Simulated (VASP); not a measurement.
# ZrPb2Se3 in VASP: further runs, part 2 of 2

VASP 6.6.1. Earlier steps stand in the parts before.

## (3) Single point, LDA

The input, INCAR:

```
SYSTEM = ZrPb2Se3
  PREC = Accurate
  ENCUT = 400
  EDIFF = 1E-6
  ISMEAR = 0
  SIGMA = 0.1
  LREAL = .False.
  LASPH = .True.
  NELM = 120
  ALGO = Normal
  ISIF = 2
  LWAVE = .False.
  LCHARG = .True.
  GGA = CA
  LELF = .True.
  LVHAR = .True.
  NBANDS = 70
  GGA_COMPAT = .False.
```

The input, KPOINTS:

```
regular mesh
0
Gamma
  3 2 2
  0 0 0
```

The input, POSCAR:

```
ZrPb2Se3
1.0
    4.8695220000      0.4148510000      0.3066710000
   -0.2357610000      8.8484480000      0.2760900000
   -0.1403110000     -0.5784840000      7.6001790000
Pb Zr Se
4 2 6
Direct
    0.8361400205      0.8101109564      0.6562397504
    0.1702635215      0.6062239741      0.3874321563
    0.3253335017      0.0965462729      0.2800122457
    0.6856157275      0.5772306650      0.1358082389
    0.6538684964      0.4451080258      0.6154037450
    0.8470436383      0.9106192059      0.0685059423
    0.2327580813      0.4473202027      0.9511438101
    0.8181120463      0.2443137337      0.1772701909
    0.3271761120      0.7387599835      0.8803193097
    0.3609842224      0.0373288394      0.7030306113
    0.8101416019      0.1129942274      0.4943569735
    0.8989540394      0.1651637508      0.8536914467
```

Potentials or basis: VASP PAW LDA potentials, release 64 (Pb_d, Zr_sv, Se).

Started as:

```bash
cat potpaw_LDA.64/Pb_d/POTCAR potpaw_LDA.64/Zr_sv/POTCAR potpaw_LDA.64/Se/POTCAR > POTCAR
mpirun -np 1 vasp_std > vasp.out
```

OUTCAR:

```text
SYSTEM = ZrPb2Se3
   PREC = Accurate
   ENCUT = 400
   EDIFF = 1E-6
   ISMEAR = 0
   LREAL = .False.
   LASPH = .True.
   NELM = 120
   ISIF = 2
   GGA = CA

 ion  position               nearest neighbor table
   1  0.836  0.810  0.656-  10 2.98  11 3.00   2 3.03   9 3.05   9 3.08   6 3.23  10 3.38   5 3.41
                            12 3.46
   2  0.170  0.606  0.387-   1 3.03   4 3.10   4 3.12   5 3.28   5 3.43   6 4.01
   3  0.325  0.097  0.280-   8 2.89   8 2.91  11 2.94  11 2.95   6 3.28  10 3.30   6 3.36
   4  0.686  0.577  0.136-   7 2.94   8 3.01   9 3.02   2 3.10   7 3.11   2 3.12   6 3.16   5 3.89

   5  0.654  0.445  0.615-  11 3.09   7 3.22   2 3.28  12 3.33   1 3.41   2 3.43   4 3.89
   6  0.847  0.911  0.069-  12 2.86   9 3.00   8 3.03   4 3.16   1 3.23   3 3.28   3 3.36   2 4.01

   7  0.233  0.447  0.951-   9 2.72   4 2.94   4 3.11   5 3.22
   8  0.818  0.244  0.177-  12 2.54  11 2.73   3 2.89   3 2.91   4 3.01   6 3.03
   9  0.327  0.739  0.880-   7 2.72   6 3.00   4 3.02   1 3.05   1 3.08
  10  0.361  0.037  0.703-  12 2.66   1 2.98   3 3.30   1 3.38
  11  0.810  0.113  0.494-   8 2.73   3 2.94   3 2.95   1 3.00   5 3.09
  12  0.899  0.165  0.854-   8 2.54  10 2.66   6 2.86   5 3.33   1 3.46

  LATTYP: Found a triclinic cell.
 ALAT       =    12.6356920232
 B/A-ratio  =     0.3875350650
 C/A-ratio  =     1.4219928738
 COS(alpha) =     0.0023598654
 COS(beta)  =     0.5269491649
 COS(gamma) =     0.7978182874

  Lattice vectors:

 A1 = (  -9.5987330000,  -0.2512180000,  -8.2135210000)
 A2 = (  -4.8695220000,  -0.4148510000,  -0.3066710000)
 A3 = (   0.0448610000,  10.0054160000, -14.9242680000)

Analysis of symmetry for initial positions (statically):
=====================================================================
 Subroutine PRICEL returns:
 Original cell was already a primitive cell.

 Routine SETGRP: Setting up the symmetry group for a
 triclinic supercell.

 Subroutine GETGRP returns: Found  1 space group operations
 (whereof  1 operations were pure point group operations)
 out of a pool of  2 trial point group operations.

[... 148 lines left out ...]
 non-spin polarized calculation
 Gauss-broadening in eV      SIGMA  =   0.10
  energy-cutoff  :      400.00
  volume of cell :      329.40
 maximum number of plane-waves:      6007
 NGX is ok and might be reduce to    32

 number of electron     115.9999992 magnetization

 Free energy of the ion-electron system (eV)
  ---------------------------------------------------
  ext. energy  EPLUGINS =         0.00000000
  ---------------------------------------------------
  free energy    TOTEN  =       -57.48827162 eV

  energy without entropy =      -57.42876933  energy(sigma->0) =      -57.45852047

 E-fermi :   5.6711     XC(G=0):  -9.9897

 val. band max:        5.6305127874   @ k =   0.3333   0.5000   0.0000
 cond. band min:       5.6729015746   @ k =   0.0000   0.5000   0.5000
 fundamental gap:      0.0423887872
 Fermi energy:         5.6710751260

 k-point     1 :       0.0000    0.0000    0.0000
  band No.  band energies     occupation
      1     -44.5263      2.00000
      2     -44.1967      2.00000
      3     -22.6659      2.00000
      4     -22.5890      2.00000
      5     -22.5757      2.00000
      6     -22.3726      2.00000
[... 573 lines left out ...]
     69       7.5199      0.00000
     70       7.7818      0.00000

------------------------ aborting loop because EDIFF is reached ----------------------------------------

  FORCE on cell =-STRESS in cart. coord.  units (eV):
  Direction    XX          YY          ZZ          XY          YZ          ZX
  --------------------------------------------------------------------------------------
  -------------------------------------------------------------------------------------
  Total       -4.6957723    -12.4699265     -5.6967675      0.9865396     -1.7006245      2.2319981
  in kB      -22.8397595    -60.6524554    -27.7084980      4.7984284     -8.2716648     10.8562121
  external PRESSURE =     -37.0669043 kB  Pullay stress =       0.0000000 kB

 VOLUME and BASIS-vectors are now :
 -----------------------------------------------------------------------------
  energy-cutoff  :      400.00
  volume of cell :      329.40
      direct lattice vectors                 reciprocal lattice vectors
     4.869522000  0.414851000  0.306671000     0.204642122  0.005322032  0.004183092
    -0.235761000  8.848448000  0.276090000    -0.010110282  0.112483471  0.008374974
    -0.140311000 -0.578484000  7.600179000    -0.007890137 -0.004300908  0.131102823

 POSITION                                       TOTAL-FORCE (eV/Angst)
 -----------------------------------------------------------------------------------
      3.78853      7.13547      5.46762        -0.050735     -0.092512      0.365539
      0.63182      5.21065      3.16414         0.130604     -0.499089      0.640592
      1.52217      0.82727      2.25457         0.012007     -0.302419      0.171053
      3.18348      5.31346      1.40179         0.265990      0.100788      0.321934
      2.99274      3.85377      5.00059        -0.479128     -0.657148      0.033187
      3.90040      8.36933      1.03183         0.338976      0.632482     -1.093769
      0.89450      3.50443      7.42374         0.676849      0.248068     -1.403871
      3.90134      2.39864      1.66563        -0.134339     -0.038377     -0.664006
      1.29550      6.16336      6.99488        -0.476530      0.306124      0.687886
      1.65038      0.07336      5.46417        -0.021629     -0.284829      0.130957
      3.84900      1.04993      4.03684        -0.314739      0.574168      0.434826
      4.21876      1.34053      6.80949         0.052675      0.012743      0.375672
 -----------------------------------------------------------------------------------
    total drift:                                0.000016      0.000459      0.002170

  FREE ENERGIE OF THE ION-ELECTRON SYSTEM (eV)
  ---------------------------------------------------
  free  energy   TOTEN  =       -57.4882716155 eV

  energy  without entropy=      -57.4287693329  energy(sigma->0) =      -57.45852047
```

OSZICAR:

```text
N       E                     dE             d eps       ncg     rms          rms(c)
DAV:   1     0.121518672001E+04    0.12152E+04   -0.45694E+04  1120   0.139E+03
DAV:   2     0.116903594712E+03   -0.10983E+04   -0.10661E+04  1164   0.424E+02
DAV:   3    -0.473906198240E+02   -0.16429E+03   -0.15826E+03  1578   0.183E+02
DAV:   4    -0.605825655682E+02   -0.13192E+02   -0.12928E+02  1552   0.482E+01
DAV:   5    -0.618004642748E+02   -0.12179E+01   -0.12122E+01  1936   0.109E+01    0.137E+01
DAV:   6    -0.595345345776E+02    0.22659E+01   -0.37902E+01  1696   0.157E+01    0.106E+01
DAV:   7    -0.582656629585E+02    0.12689E+01   -0.32563E+01  1504   0.989E+00    0.615E+00
DAV:   8    -0.577802089769E+02    0.48545E+00   -0.32719E+00  1608   0.416E+00    0.442E+00
DAV:   9    -0.575284509850E+02    0.25176E+00   -0.18471E+00  1600   0.339E+00    0.165E+00
DAV:  10    -0.574890841911E+02    0.39367E-01   -0.26496E-01  1664   0.177E+00    0.609E-01
DAV:  11    -0.574887292527E+02    0.35494E-03   -0.41409E-02  1624   0.756E-01    0.234E-01
DAV:  12    -0.574889373934E+02   -0.20814E-03   -0.78051E-03  1688   0.283E-01    0.173E-01
DAV:  13    -0.574882876146E+02    0.64978E-03   -0.42497E-03  1480   0.133E-01    0.465E-02
DAV:  14    -0.574882758382E+02    0.11776E-04   -0.31000E-04  1656   0.665E-02    0.212E-02
DAV:  15    -0.574882716904E+02    0.41478E-05   -0.44077E-05  1544   0.259E-02    0.548E-03
DAV:  16    -0.574882716155E+02    0.74866E-07   -0.33423E-06   992   0.102E-02
   1 F= -.57488272E+02 E0= -.57458520E+02  d E =-.595023E-01
```

stdout:

```text
POSCAR found type information on POSCAR PbZrSe
 POSCAR found :  3 types and      12 ions
 scaLAPACK will be used
 LDA part: xc-table for (Slater(with rela. corr.)+CA(PZ))
 , standard interpolation
 POSCAR, INCAR and KPOINTS ok, starting setup
 FFT: planning ... GRIDC
 FFT: planning ... GRID_SOFT
 FFT: planning ... GRID
 WAVECAR not read
 entering main loop
```

Wall time 3.8 min (1 thread of Intel Xeon 8481C, shared host); peak memory 0.3 GiB.

What came out:

```yaml
Free_energy: -57.4883 eV
Pressure: -3.7 GPa
Largest_force: 1.578 eV/Å
Band_gap_on_the_k_mesh: zero (bands 58 and 59 overlap by 0.33 eV)
```

Forces in eV/Å, atoms in the order of the input:
```
Pb  -0.051 -0.093  0.366
Pb   0.131 -0.499  0.641
Pb   0.012 -0.302  0.171
Pb   0.266  0.101  0.322
Zr  -0.479 -0.657  0.033
Zr   0.339  0.632 -1.094
Se   0.677  0.248 -1.404
Se  -0.134 -0.038 -0.664
Se  -0.477  0.306  0.688
Se  -0.022 -0.285  0.131
Se  -0.315  0.574  0.435
Se   0.053  0.013  0.376
```

Stress tensor (GPa, compression positive):
```
-2.28  0.48  1.09
 0.48 -6.07 -0.83
 1.09 -0.83 -2.77
```

Caveat: the k points lie up to 0.43 Å⁻¹ apart; spin-orbit coupling is left out, which moves the levels of the heavy elements.

## (4) Single point, LDA

The input, INCAR:

```
SYSTEM = ZrPb2Se3
PREC     = Accurate       ! precision mode
ENCUT    = 400            ! plane-wave cutoff, eV
EDIFF    = 1E-6           ! SCF threshold, eV
ISMEAR   = 0              ! smearing method
SIGMA    = 0.1            ! smearing width, eV
LREAL    = .FALSE.        ! projectors in reciprocal space
LASPH    = .TRUE.         ! aspherical terms in the spheres
NELM     = 120            ! most SCF steps
ALGO     = Normal         ! electronic algorithm
ISIF     = 2              ! what is computed and relaxed
LWAVE    = .FALSE.        ! write WAVECAR
LCHARG   = .TRUE.         ! write CHGCAR
LELF     = .TRUE.         ! ELF
LVHAR    = .TRUE.       
NBANDS   = 70             ! bands
GGA_COMPAT= .FALSE.
```

The input, KPOINTS:

```
regular mesh
0
G
  3 2 2
  0 0 0
```

The input, POSCAR:

```
ZrPb2Se3
1.0
    4.8695220000      0.4148510000      0.3066710000
   -0.2357610000      8.8484480000      0.2760900000
   -0.1403110000     -0.5784840000      7.6001790000
Pb Zr Se
4 2 6
Direct
    0.8405195370      0.8076893568      0.6540451322
    0.1686399714      0.6060583510      0.3877467045
    0.3310679538      0.0965081046      0.2819296936
    0.6842343928      0.5803938995      0.1353149976
    0.6352314401      0.4434744244      0.6169829796
    0.8480445056      0.9161854754      0.0542549979
    0.2465863628      0.4445126527      0.9408241063
    0.8252176280      0.2380484495      0.1717673871
    0.3292249852      0.7400494631      0.8919650430
    0.3599804032      0.0340220791      0.6997200058
    0.8015202836      0.1217534952      0.4943299428
    0.9085162714      0.1588613701      0.8607212239
```

Started as:

```bash
cat potpaw_LDA.64/Pb_d/POTCAR potpaw_LDA.64/Zr_sv/POTCAR potpaw_LDA.64/Se/POTCAR > POTCAR
mpirun -np 1 vasp_std > vasp.out
```

Run time: 3.6 min. Hardware: 1 thread of Intel Xeon 8481C, shared host; peak memory 0.29 GiB.

The run converged. Its results:

| Property | Result |
| --- | --- |
| Free energy | -57.9921 eV |
| Pressure | -3.0 GPa |
| Largest force | 1.602 eV/Å |
| Band gap on the k mesh | zero (bands 58 and 59 overlap by 0.33 eV) |

Forces in eV/Å, atoms in the order of the input:
```
Pb  -0.117  0.014  0.415
Pb   0.217 -0.581  0.575
Pb  -0.139 -0.267  0.227
Pb   0.403 -0.102  0.436
Zr  -0.585 -0.688  0.108
Zr   0.253  0.328 -1.002
Se   0.821  0.185 -1.363
Se  -0.125 -0.032 -0.532
Se  -0.676  0.627  0.330
Se   0.280 -0.420 -0.044
Se  -0.331  0.767  0.791
Se   0.000  0.170  0.060
```

Stress tensor (GPa, compression positive):
```
-2.03  0.37  1.07
 0.37 -5.83 -1.03
 1.07 -1.03 -1.28
```

Levels at points of the mesh, in eV from the Fermi level:
```tsv
k point	band 55	band 56	band 57	band 58	band 59	band 60	band 61	band 62
(0.00, 0.00, 0.00)	-0.81	-0.76	-0.56	-0.25	0.06	0.24	0.36	0.51
(0.00, 0.50, 0.00)	-0.92	-0.85	-0.54	-0.36	-0.13	0.07	0.23	0.48
(0.00, 0.00, 0.50)	-0.92	-0.68	-0.61	-0.24	-0.17	0.05	0.30	0.41
(0.00, 0.50, 0.50)	-0.94	-0.87	-0.72	-0.51	-0.23	-0.04	0.16	0.43
```

Caveat: the k points lie up to 0.43 Å⁻¹ apart; spin-orbit coupling is left out, which moves the levels of the heavy elements.

## (5) Summary

| cell | gap on the mesh (eV) | pressure (GPa) | largest force (eV/Å) |
| --- | --- | --- | --- |
| as given, atomic positions A | none | -3.8 | 1.54 |
| as given, atomic positions B | none | -3.7 | 1.58 |
| as given, atomic positions C | none | -3.0 | 1.60 |

Alike in all rows: task single point; level LDA; potentials or basis VASP PAW LDA potentials, release 64 (Pb_d, Zr_sv, Se); no spin polarisation; k mesh 3 × 2 × 2; cutoff (eV) 400; smearing gaussian 0.1 eV.

Caveats: all runs use coarse meshes; spin-orbit coupling is left out, which moves the levels of the heavy elements.

Absolute energies hang on the potentials; compare differences alone.

The gap in the log of VASP goes by the Fermi energy; the results here count the filled bands.